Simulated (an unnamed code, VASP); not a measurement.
**InP: VASP beside the unnamed code**

```xyz
2
Lattice="0.0000 2.9538 3.0129 2.9538 0.0000 3.0129 2.9538 2.9538 0.0000" Properties=species:S:1:pos:R:3 pbc="T T T"
In    0.0000    0.0000    0.0000
P     1.4769    1.4769    1.5064
```

Change from the starting cell: uniaxial_z strain +2.0%.

Alike in both runs: task single point; functional HSE06; k mesh 6 × 6 × 6; no spin polarisation.

|  | VASP | unnamed code |
| --- | --- | --- |
| version | VASP 6.6.1 | unnamed code |
| potentials or method | VASP PAW PBE potentials, release 64 (In_d, P) | plane waves, PAW |
| plane-wave cutoff (eV) | 520 | 420 |
| occupations | gaussian, width 0.01 eV | fixed |
| valence electrons in the cell | 18 | 18 |

|  | VASP | unnamed code | unnamed code less VASP |
| --- | --- | --- | --- |
| gap on the k mesh at the Fermi level (eV) | 1.20 | 1.20 | +0.004 |
| pressure (GPa) | -1.7 | -1.5 | +0.15 |
| traceless stress, the component that is largest in VASP (GPa) | -0.65 | -0.65 | +0.002 |

The unnamed code's warnings: stress exchange threshold loose, stress scf threshold loose.

How long it took:

- unnamed code: 20 s of wall time on 1 NVIDIA H100 GPU, with 2 threads of an AMD EPYC 7R13 (Zen 3).

Each run was timed once on a host shared with other jobs, which can slow it. A time includes anything else that the run computed. The unnamed code was a development build.
